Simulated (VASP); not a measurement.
KBr: elastic constants with PBEsol

The system is KBr.

```
K Br
1.0
     0.00000    2.88609    2.88609
     2.88609    0.00000    2.88609
     2.88609    2.88609    0.00000
K Br
1 1
Direct
  0.00000 0.00000 0.00000
  0.50000 0.50000 0.50000
```

| Quantity | Value |
| --- | --- |
| Program | VASP 6.6.1 |
| Task | elastic constants |
| Functional | PBEsol |
| Potentials or basis | VASP PAW PBE potentials, release 64 (K_sv, Br) |
| Cutoff | 600 eV |
| k mesh | 6 × 6 × 6 |
| Occupations | gaussian, width 0.01 eV |
| Spin | no spin polarisation |
| Dipole correction | no |
| Ions in elastic constants | relaxed |
| Further INCAR settings | ALGO = Normal; EDIFF = 1e-08; IBRION = 6; POTIM = 0.015; NSW = 1; ISIF = 3 |

- Elastic constants C11, C12, C44: 196, 19, -4 GPa
- Voigt bulk modulus: 78 GPa
- Highest phonon frequency at Γ, LO-TO splitting left out: 233 cm⁻¹

Phonon frequencies in cm⁻¹ (negative: imaginary):
```
              q point        frequencies
(0.000, 0.000, 0.000)  0 0 0 233 233 233
```

Elastic tensor in Voigt notation (GPa, in the Cartesian axes of the cell as first typed):
```
196  19  19   0   0   0
 19 196  19   0   0   0
 19  19 196   0   0   0
  0   0   0  -4   0   0
  0   0   0   0  -4   0
  0   0   0   0   0  -4
```

Clamped-ion elastic tensor (GPa):
```
196  19  19   0   0   0
 19 196  19   0   0   0
 19  19 196   0   0   0
  0   0   0  -4   0   0
  0   0   0   0  -4   0
  0   0   0   0   0  -4
```

Wall time 17 min on 1 thread of AMD EPYC 9755 128-Core Processor (shared host), peak memory 0.24 GiB.

Pressure term: the cell is under a pressure of 15.3 GPa, the mean of the first three numbers on OUTCAR's first "in kB" line. By convention, VASP's IBRION = 6 tables give the curvature of the energy in logarithmic strain, while the moduli and stability follow from the slopes of stress against strain. In a stressed cell the two differ by the pressure in the nine constants of the upper-left block (C11, C12, …, C33). So 15.3 GPa was added to those nine, and the others, such as C44, are unchanged. That makes C11 196 GPa in place of 180, and the Voigt bulk modulus 78 GPa in place of 63.

Caveat: the cell is under stress, which shifts elastic constants; the elastic tensor has a negative eigenvalue, so either the cell is unstable as it stands or the mesh is too thin; the PAW data sets were made with another functional, which shifts forces and pressure a little.
